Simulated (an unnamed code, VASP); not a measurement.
Two plane-wave programs on MgF2

Contents of POSCAR:

```
MgF2
1.0
    4.4371353548      0.0000000000      0.0000000000
    0.0000000000      4.4371353548      0.0000000000
    0.0000000000      0.0000000000      3.1342963774
Mg F
2 4
Direct
    0.0000000000      0.0000000000      0.0000000000
    0.5000000000      0.5000000000      0.5000000000
    0.3044278432      0.3044278432      0.0000000000
    0.1955721568      0.8044278432      0.5000000000
    0.8044278432      0.1955721568      0.5000000000
    0.6955721568      0.6955721568      0.0000000000
```

Contents of INCAR.step1:

```
SYSTEM = MgF2
PREC = Accurate
ENCUT = 660
ISMEAR = 0
SIGMA = 0.01
LREAL = .FALSE.
LASPH = .TRUE.
NELM = 120
NBANDS = 25
GGA = PE
ALGO = Normal
EDIFF = 1E-5
LWAVE = .TRUE.
LCHARG = .FALSE.
GGA_COMPAT = .FALSE.
```

The input INCAR.step2:

```
SYSTEM = MgF2
PREC = Accurate
ENCUT = 660
EDIFF = 1E-6
ISMEAR = 0
SIGMA = 0.01
LREAL = .FALSE.
LASPH = .TRUE.
NELM = 120
ALGO = Normal
ISIF = 2
LWAVE = .FALSE.
LCHARG = .TRUE.
METAGGA = R2SCAN
LMIXTAU = .TRUE.
LELF = .TRUE.
LVHAR = .TRUE.
NBANDS = 25
ISTART = 1
GGA_COMPAT = .FALSE.
```

The input KPOINTS:

```
Automatic mesh
0
G
  6 6 8
  0 0 0
```

Input for the unnamed code:

```yaml
crystal:
  lattice:
    - [4.4371353548, 0.0, 0.0]
    - [0.0, 4.4371353548, 0.0]
    - [0.0, 0.0, 3.1342963774]
  atoms:
    - { symbol: Mg, position: [0.0, 0.0, 0.0] }
    - { symbol: Mg, position: [0.5, 0.5, 0.5] }
    - { symbol: F, position: [0.3044278432, 0.3044278432, 0.0] }
    - { symbol: F, position: [0.1955721568, 0.8044278432, 0.5] }
    - { symbol: F, position: [0.8044278432, 0.1955721568, 0.5] }
    - { symbol: F, position: [0.6955721568, 0.6955721568, 0.0] }
kpoints:
  mp_grid: { grid: [6, 6, 8] }
  band_path:
    path:
      - [0.0, 0.0, 0.0]
      - [0.0, 0.5, 0.0]
      - [0.5, 0.5, 0.0]
      - [0.0, 0.0, 0.5]
      - [0.0, 0.5, 0.5]
      - [0.5, 0.5, 0.5]
    npoints: 1
hamiltonian:
  xc: r2scan
scf:
  occupations: { method: fixed }
  n_extra_bands: 5
output:
  forces: true
  stress: true
  eigenvalues: true
```

Change from the starting cell: epitaxial_xy strain -4.0%.

Alike in both runs: task single point; functional r2SCAN; k mesh 6 × 6 × 8; no spin polarisation.

|  | VASP | unnamed code |
| --- | --- | --- |
| version | VASP 6.6.1 | unnamed code |
| potentials or method | VASP PAW PBE potentials, release 64 (Mg, F) | plane waves, PAW |
| plane-wave cutoff (eV) | 660 | 500 |
| occupations | gaussian, width 0.01 eV | fixed |
| valence electrons in the cell | 32 | 48 |

```tsv
	VASP	unnamed code	unnamed code less VASP
gap on the k mesh at the Fermi level (eV)	8.31	8.34	+0.036
pressure (GPa)	4.5	6.0	+1.50
traceless stress, the component that is largest in VASP (GPa)	-6.19	-5.96	+0.223
rms of the force components (eV/Å)	0.006	0.000	-0.0056
```

VASP's potentials were made for PBE, not for r2SCAN. Atom by atom the forces differ by 0.006 eV/Å (rms over components). VASP's potentials hold 32 valence electrons a cell and the unnamed code's 48, so a difference there can come from the potentials and not from the codes.

Run times:

|  | unnamed code | VASP |
| --- | --- | --- |
| wall time | 5.6 s | not given |
| run on | 2 threads | 1 core |
| processor | AMD EPYC 7R13 (Zen 3) | virtual AMD Turin |
| launch command | `dft run input.yaml --threads 2 --pin off --max-ram 29491MiB --backend cpu --events-out ev --progress --plain --runs-dir out` | `mpirun -np 1 vasp_std > vasp.out` |

Each time is that of a single run on a host shared with other jobs, which can slow it. A run may also have computed things that aren't shown. The unnamed code was a development build.
